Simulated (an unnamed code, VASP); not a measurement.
**MgO in VASP and in the unnamed code**

The input INCAR:

```
SYSTEM = MgO
ALGO = Normal
EDIFF = 1E-6
ENCUT = 600
GGA = PE
GGA_COMPAT = .FALSE.
ISIF = 2
ISMEAR = 0
LASPH = .TRUE.
LCHARG = .TRUE.
LELF = .TRUE.
LREAL = .FALSE.
LVHAR = .TRUE.
LWAVE = .FALSE.
NBANDS = 16
NELM = 120
PREC = Accurate
SIGMA = 0.05
```

KPOINTS

```
k-points
0
G
  9 9 6
  0 0 0
```

The input POSCAR:

```
MgO
1.0
    3.3889000000      0.0000000000      0.0000000000
   -1.6944500000      2.9348734909      0.0000000000
    0.0000000000      0.0000000000      4.1857000000
Mg O
2 2
Direct
    0.6666666667      0.3333333333      0.7500000000
    0.3333333333      0.6666666667      0.2500000000
    0.6666666667      0.3333333333      0.2500000000
    0.3333333333      0.6666666667      0.7500000000
```

Input for the unnamed code:

```yaml
crystal:
  lattice:
    - [3.3889, 0.0, 0.0]
    - [-1.69445, 2.9348734909, 0.0]
    - [0.0, 0.0, 4.1857]
  atoms:
    - { symbol: Mg, position: [0.6666666667, 0.3333333333, 0.75] }
    - { symbol: Mg, position: [0.3333333333, 0.6666666667, 0.25] }
    - { symbol: O, position: [0.6666666667, 0.3333333333, 0.25] }
    - { symbol: O, position: [0.3333333333, 0.6666666667, 0.75] }
basis:
  ecutwfc: 520.0
kpoints:
  mp_grid: { grid: [9, 9, 6] }
hamiltonian:
  xc: pbe
scf:
  occupations: { method: gaussian, width: 0.05 }
output:
  forces: true
  stress: true
  eigenvalues: true
```

Alike in both runs: task single point; functional PBE; k mesh 9 × 9 × 6; occupations gaussian, width 0.05 eV; no spin polarisation.

```csv
,VASP,unnamed code
version,VASP 6.6.1,unnamed code
potentials or method,"VASP PAW PBE potentials, release 64 (Mg, O)","scalar-relativistic, plane waves, PAW"
plane-wave cutoff (eV),600,520
valence electrons in the cell,16,32
```

|  | VASP | unnamed code | unnamed code less VASP |
| --- | --- | --- | --- |
| gap on the k mesh at the Fermi level (eV) | 3.70 | 3.72 | +0.016 |
| least direct gap on the mesh (eV) | 3.70 | 3.72 | +0.016 |
| pressure (GPa) | 12.6 | 13.3 | +0.70 |
| traceless stress, the component that is largest in VASP (GPa) | -3.76 | -3.58 | +0.177 |

VASP's potentials hold 16 valence electrons a cell and the unnamed code's 32, so a difference there can come from the potentials and not from the codes.

Time and hardware:

|  | VASP | unnamed code |
| --- | --- | --- |
| wall time | not given | 2.4 s |
| run on | 1 core | 1 thread |
| processor | Intel Xeon 8259CL | Arm Neoverse V2 |
| launch command | `mpirun -np 1 vasp_std > vasp.out` | `dft run input.yaml --threads 1 --pin off --max-ram 2048MiB --backend cpu --events-out ev --progress --plain --runs-dir out` |

Each time is that of a single run on a host shared with other jobs, which can slow it. A time includes anything else that the run computed. The unnamed code was a development build. These times show the scale of the cost.
